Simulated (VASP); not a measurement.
Set up this calculation in VASP 6.6.1, as the native input.

```
Task                   : single point
Functional             : PBEsol
Potentials or basis    : VASP PAW PBE potentials, release 64 (Na_pv)
Cutoff                 : 500 eV
k mesh                 : 14 × 14 × 14
Occupations            : gaussian, width 0.1 eV
Spin                   : no spin polarisation
Dipole correction      : no
Further INCAR settings : ALGO = Normal; EDIFF = 1e-06; NBANDS = 10
```

The structure of Na lies in POSCAR:

```
Na
1.0
   -2.0551396250      2.0551396250      2.0551396250
    2.0551396250     -2.0551396250      2.0551396250
    2.0551396250      2.0551396250     -2.0551396250
Na
1
Direct
    0.0000000000      0.0000000000      0.0000000000
```

This cell differs from its parent crystal: strained.

These files were run (other wordings do the same):

INCAR

```
SYSTEM = Na
ALGO = Normal ; EDIFF = 1E-6
ENCUT = 500 ; GGA = PS
GGA_COMPAT = .FALSE. ; ISIF = 2
ISMEAR = 0 ; LASPH = .TRUE.
LCHARG = .TRUE. ; LELF = .TRUE.
LREAL = .FALSE. ; LVHAR = .TRUE.
LWAVE = .FALSE. ; NBANDS = 10
NELM = 120 ; PREC = Accurate
SIGMA = 0.1
```

KPOINTS

```
k-points
0
G
  14 14 14
  0 0 0
```

Potentials or basis: VASP PAW PBE potentials, release 64 (Na_pv).

The run is started by

```bash
$ cat potpaw_PBE.64/Na_pv/POTCAR > POTCAR
$ mpirun -np 1 vasp_std > vasp.out
```

Results of the run:

* Pressure: 0.3 GPa
* Band gap on the k mesh: zero (an odd number of electrons rules out a gap without spin polarisation)

Caveat: the cell differs from its parent crystal (strained); the PAW data sets were made with another functional, which shifts forces and pressure a little.

Run time: 24 s on 1 thread of Intel Xeon 8481C (shared host), peak memory 0.16 GiB.
